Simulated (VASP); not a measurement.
**Y: single point with r2SCAN**

Crystal: Y.

```
CELL_PARAMETERS angstrom
0.00000 2.51594 2.51594
2.51594 0.00000 2.51594
2.51594 2.51594 0.00000
ATOMIC_POSITIONS crystal
Y 0.00000 0.00000 0.00000
```

This isn't the form of Y at room conditions, which is hcp.

```yaml
Program: VASP 6.6.1
Task: single point
Functional: r2SCAN
Potentials_or_basis: VASP PAW PBE potentials, release 64 (Y_sv)
Cutoff: 520 eV
k_mesh: 17 × 17 × 17
Occupations: fermi-dirac, width 0.05 eV
Spin: collinear spin
Starting_moments: "[1.0] μB"
Dipole_correction: no
Further_INCAR_settings: ALGO = Normal; EDIFF = 1e-06; NBANDS = 16
```

```
Pressure                                              : 1.7 GPa
Net moment                                            : 0.00 μB per cell
Valence electrons inside the program's atomic spheres : Y 9.46
```

Levels at points of the mesh, in eV from the Fermi level:
Spin up:
```
           k point  band 2  band 3  band 4  band 5  band 6  band 7  band 8  band 9
(0.00, 0.00, 0.00)  -23.14  -23.14  -23.14   -5.03    2.07    2.07    2.07    4.27
```
Spin down:
```tsv
k point	band 2	band 3	band 4	band 5	band 6	band 7	band 8	band 9
(0.00, 0.00, 0.00)	-23.14	-23.14	-23.14	-5.03	2.07	2.07	2.07	4.27
```

Wall time 7.4 min on 1 thread of AMD EPYC 9R45 96-Core Processor (Zen 5), with other jobs on the host, peak memory 0.27 GiB.

Caveat: the PAW data sets were made with another functional, which shifts forces and pressure a little.
